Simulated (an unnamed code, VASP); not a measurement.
# W16O: VASP beside the unnamed code

INCAR

```
SYSTEM = W16O
PREC = Accurate
ENCUT = 520
EDIFF = 1E-6
ISMEAR = 1
SIGMA = 0.1
LREAL = .False.
LASPH = .True.
NELM = 120
ALGO = Normal
ISIF = 2
LWAVE = .False.
LCHARG = .False.
GGA = PE
IVDW = 12
NBANDS = 129
GGA_COMPAT = .False.
NELMDL = -8
```

KPOINTS

```
Automatic mesh
0
Gamma
  1 2 1
  0 0 0
```

Contents of POSCAR:

```
W16O
1.0
    6.3200000000      0.0000000000      0.0000000000
    3.1600000000      4.4689148571      0.0000000000
    0.0000000000      0.0000000000     23.2033722856
W O
16 1
Direct
    0.7500000000      0.5000000000      0.1077429600
    0.2500000000      0.5000000000      0.1077429600
    0.7500000000      0.0000000000      0.1077429600
    0.2500000000      0.0000000000      0.1077429600
    0.0000000000      0.0000000000      0.2040417800
    0.5000000000      0.0000000000      0.2040417800
    0.0000000000      0.5000000000      0.2040417800
    0.5000000000      0.5000000000      0.2040417800
    0.7516094600      0.4989405900      0.3014194600
    0.2494180600      0.4990715000      0.3014439500
    0.7518841200     -0.0034148100      0.2992501400
    0.2507407300     -0.0012858500      0.3008534100
    0.0012747200     -0.0044752000      0.3975267400
    0.5033166900     -0.0041217600      0.3972642400
   -0.0066276800      0.5126795500      0.3954358700
    0.5142133300      0.4724789300      0.3919455000
    0.1909908500      0.1188427100      0.4474865000
```

Input for the unnamed code:

```yaml
crystal:
  lattice:
    - [6.32, 0.0, 0.0]
    - [3.16, 4.4689148571, 0.0]
    - [0.0, 0.0, 23.2033722856]
  atoms:
    - { symbol: W, position: [0.75, 0.5, 0.10774296] }
    - { symbol: W, position: [0.25, 0.5, 0.10774296] }
    - { symbol: W, position: [0.75, 0.0, 0.10774296] }
    - { symbol: W, position: [0.25, 0.0, 0.10774296] }
    - { symbol: W, position: [0.0, 0.0, 0.20404178] }
    - { symbol: W, position: [0.5, 0.0, 0.20404178] }
    - { symbol: W, position: [0.0, 0.5, 0.20404178] }
    - { symbol: W, position: [0.5, 0.5, 0.20404178] }
    - { symbol: W, position: [0.75160946, 0.49894059, 0.30141946] }
    - { symbol: W, position: [0.24941806, 0.4990715, 0.30144395] }
    - { symbol: W, position: [0.75188412, -0.00341481, 0.29925014] }
    - { symbol: W, position: [0.25074073, -0.00128585, 0.30085341] }
    - { symbol: W, position: [0.00127472, -0.0044752, 0.39752674] }
    - { symbol: W, position: [0.50331669, -0.00412176, 0.39726424] }
    - { symbol: W, position: [-0.00662768, 0.51267955, 0.39543587] }
    - { symbol: W, position: [0.51421333, 0.47247893, 0.3919455] }
    - { symbol: O, position: [0.19099085, 0.11884271, 0.4474865] }
hamiltonian:
  xc: pbe
  dispersion: d3bj
kpoints:
  mp_grid: { grid: [1, 2, 1] }
scf:
  occupations: { method: methfessel_paxton, width: 0.1 }
  max_iter: 140
  lower_state_search: "off"
output:
  forces: true
```

Alike in both runs: task single point; functional PBE; dispersion D3(BJ); k mesh 1 × 2 × 1; occupations methfessel-paxton of order 1, width 0.1 eV; no spin polarisation.

```csv
,VASP,unnamed code
version,VASP 6.6.1,unnamed code
potentials or method,"VASP PAW PBE potentials, release 64 (W_sv, O)","scalar-relativistic, plane waves, PAW"
plane-wave cutoff (eV),520,420
valence electrons in the cell,230,230
```

VASP gave:

* rms of the force components (eV/Å): 0.453

Estimate the unnamed code's values.

rms of the force components (eV/Å): 0.442.

Atom by atom the forces differ by 0.045 eV/Å (rms over components).

The k mesh is coarse, so the values compare programs but aren't converged. Neither program's run includes spin-orbit coupling.

Run times:

- unnamed code: 14 s of wall time on 1 NVIDIA H100 GPU, with 2 threads of an AMD EPYC 7R13 (Zen 3).

Each time is that of a single run on a host shared with other jobs, which can slow it. A run may also have computed things that aren't shown. The unnamed code was a development build.
